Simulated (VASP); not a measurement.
Crystal: BaTiO3.

```
CELL_PARAMETERS angstrom
4.01925 0.00000 0.00000
0.00000 4.01925 0.00000
0.00000 0.00000 4.01925
ATOMIC_POSITIONS crystal
Ba 0.50000 0.50000 0.50000
Ti 0.00000 0.00000 0.00000
O 0.50000 0.00000 0.00000
O 0.00000 0.50000 0.00000
O 0.00000 0.00000 0.50000
```

Base run:

| Property | Result |
| --- | --- |
| Program | VASP 6.6.1 |
| Functional | PBE |
| Potentials or basis | VASP PAW PBE potentials, release 64 (Ba_sv, Ti_sv, O) |
| Cutoff | 600 eV |
| k mesh | 8 × 8 × 8 |
| Occupations | gaussian, width 0.02 eV |
| Spin | no spin polarisation |

Its results: band gap on the k mesh 1.72 eV (least direct gap 1.88 eV); pressure 1.5 GPa.

Problem. The run is repeated on the same cell with these changes: functional from PBE to r2SCAN; cutoff from 600 eV to 660 eV. What comes out?

Solution. Band gap on the k mesh 2.11 eV (least direct gap 2.27 eV); pressure -1.6 GPa.

Caveats: spin-orbit coupling is left out, which moves the levels of the heavy elements; the PAW data sets were made with another functional, which shifts forces and pressure a little (at least some runs).

A k mesh can miss the band edges.

Wall times with 5 atoms in the input: PBE single point, 93 s; r2SCAN single point, 8.2 min. They ran on one MPI rank of virtual AMD Turin. Launch command: `mpirun -np 1 vasp_std > vasp.out`. Each time covers all that its run computed. The hosts were shared with other jobs, which can slow a run.
